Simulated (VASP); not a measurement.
Input of a VASP 6.6.1 run:

The input INCAR:

```
SYSTEM = SiMo11S24
PREC     = Accurate       ! precision mode
ENCUT    = 520            ! plane-wave cutoff, eV
EDIFF    = 1E-8           ! SCF threshold, eV
ISMEAR   = -1             ! smearing method
SIGMA    = 0.01           ! smearing width, eV
LREAL    = Auto         
LASPH    = .True.         ! aspherical terms in the spheres
NELM     = 80             ! most SCF steps
ALGO     = Normal         ! electronic algorithm
ISIF     = 2              ! what is computed and relaxed
LWAVE    = .False.        ! write WAVECAR
LCHARG   = .False.        ! write CHGCAR
GGA      = PE             ! functional
LEFG     = .True.       
NBANDS   = 175            ! bands
LUSENCCL = .False.
```

Contents of KPOINTS:

```
regular mesh
0
Gamma
  3 4 2
  0 0 0
```

Contents of POSCAR:

```
SiMo11S24
1.0
    9.5070000000      0.0000000000      0.0000000000
   -3.1690000000      5.4888690092      0.0000000000
    0.0000000000      0.0000000000     12.3240000000
Si Mo S
1 11 24
Direct
    0.1111111111      0.3333333334      0.2500000000
    0.1111111111      0.8333333334      0.2500000000
    0.4444444444      0.3333333334      0.2500000000
    0.4444444444      0.8333333334      0.2500000000
    0.7777777778      0.3333333334      0.2500000000
    0.7777777778      0.8333333334      0.2500000000
    0.2222222222      0.1666666666      0.7500000000
    0.2222222222      0.6666666666      0.7500000000
    0.5555555556      0.1666666666      0.7500000000
    0.5555555556      0.6666666666      0.7500000000
    0.8888888889      0.1666666666      0.7500000000
    0.8888888889      0.6666666666      0.7500000000
    0.1111111111      0.3333333334      0.6230000000
    0.1111111111      0.8333333334      0.6230000000
    0.4444444444      0.3333333334      0.6230000000
    0.4444444444      0.8333333334      0.6230000000
    0.7777777778      0.3333333334      0.6230000000
    0.7777777778      0.8333333334      0.6230000000
    0.2222222222      0.1666666666      0.1230000000
    0.2222222222      0.6666666666      0.1230000000
    0.5555555556      0.1666666666      0.1230000000
    0.5555555556      0.6666666666      0.1230000000
    0.8888888889      0.1666666666      0.1230000000
    0.8888888889      0.6666666666      0.1230000000
    0.1111111111      0.3333333334      0.8770000000
    0.1111111111      0.8333333334      0.8770000000
    0.4444444444      0.3333333334      0.8770000000
    0.4444444444      0.8333333334      0.8770000000
    0.7777777778      0.3333333334      0.8770000000
    0.7777777778      0.8333333334      0.8770000000
    0.2222222222      0.1666666666      0.3770000000
    0.2222222222      0.6666666666      0.3770000000
    0.5555555556      0.1666666666      0.3770000000
    0.5555555556      0.6666666666      0.3770000000
    0.8888888889      0.1666666666      0.3770000000
    0.8888888889      0.6666666666      0.3770000000
```

Potentials or basis: VASP PAW PBE potentials, release 64 (Si, Mo_sv, S).

Command:

```sh
$ cat potpaw_PBE.64/Si/POTCAR potpaw_PBE.64/Mo_sv/POTCAR potpaw_PBE.64/S/POTCAR > POTCAR
$ mpirun -np 1 vasp_std > vasp.out
```

Problem. Estimate the largest force.

Solution. 1.067 eV/Å.

Problem. What does it give for the band gap on the k mesh?

Solution. Zero (bands 151 and 152 overlap by 0.02 eV).

Problem. What does it give for the pressure?

Solution. 1.9 GPa.

Electric field gradients, principal values (V/Å²):
```tsv
atom	least	middle	greatest (by size)
1 Si	6.638	8.804	-15.441
2 Mo	37.185	65.143	-102.328
3 Mo	42.327	56.827	-99.155
4 Mo	33.439	59.068	-92.507
5 Mo	36.727	64.029	-100.756
6 Mo	33.372	62.580	-95.951
7 Mo	39.222	39.465	-78.687
8 Mo	39.237	39.644	-78.880
9 Mo	38.649	39.629	-78.278
10 Mo	38.264	39.042	-77.306
11 Mo	38.740	39.618	-78.358
12 Mo	38.096	38.988	-77.085
13 S	26.247	26.360	-52.607
14 S	25.115	25.631	-50.746
15 S	24.976	25.265	-50.241
16 S	24.995	25.333	-50.328
17 S	25.154	25.349	-50.502
18 S	25.150	25.304	-50.454
19 S	14.854	20.143	-34.997
20 S	13.990	19.593	-33.584
21 S	16.806	25.012	-41.818
22 S	23.883	28.238	-52.121
23 S	13.996	23.449	-37.446
24 S	27.566	28.407	-55.974
25 S	26.247	26.360	-52.607
26 S	25.115	25.631	-50.746
27 S	24.976	25.265	-50.241
28 S	24.995	25.333	-50.328
29 S	25.154	25.349	-50.502
30 S	25.150	25.304	-50.454
31 S	14.854	20.143	-34.997
32 S	13.990	19.593	-33.584
33 S	16.806	25.012	-41.818
34 S	23.883	28.238	-52.121
35 S	13.996	23.449	-37.446
36 S	27.566	28.407	-55.974
```

Caveat: without QUAD_EFG the Cq values of the log hold for a quadrupole moment of 1 mb, not for the nuclei.

Cost: the VASP run behind this (36 atoms in its input) needed 3.2 min of wall time on one NVIDIA H100 GPU, with one MPI rank of Intel Xeon 8481C. The host was shared with other jobs, which can slow a run.
